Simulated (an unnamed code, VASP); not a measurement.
## Two plane-wave programs on TaC

```
Ta C
1.0
     0.00000    2.17762    2.17762
     2.17762    0.00000    2.17762
     2.17762    2.17762    0.00000
Ta C
1 1
Direct
  0.00000 0.00000 0.00000
  0.50000 0.50000 0.50000
```

Alike in both runs: task single point; functional LDA; k mesh 10 × 10 × 10; occupations fermi-dirac, width 0.05 eV; no spin polarisation.

|  | VASP | unnamed code |
| --- | --- | --- |
| version | VASP 6.6.1 | unnamed code |
| potentials or method | VASP PAW LDA potentials, release 64 (Ta_sv_GW, C) | unnamed-code PAW |
| plane-wave cutoff (eV) | 700 | 420 |
| valence electrons in the cell | 17 | 17 |

```csv
,VASP,unnamed code,unnamed code less VASP
gap on the k mesh at the Fermi level (eV),none,none,-
pressure (GPa),16.8,15.5,-1.25
```

LDA's correlation is that of Perdew and Zunger in VASP and of Perdew and Wang (1992) in the unnamed code. A gap of «none» marks a metal or a gap that the smearing closes.

Neither program's run includes spin-orbit coupling.

Run times:

- unnamed code: 1.3 s of wall time on 2 threads of an Arm Neoverse V1, started by `dft run input.yaml --threads 2 --pin off --max-ram 5632MiB --backend cpu --events-out ev --progress --plain --runs-dir out`.

Each run was timed once on a shared host, so it is rough. A run may also have computed things that aren't shown. The unnamed code was a development build.
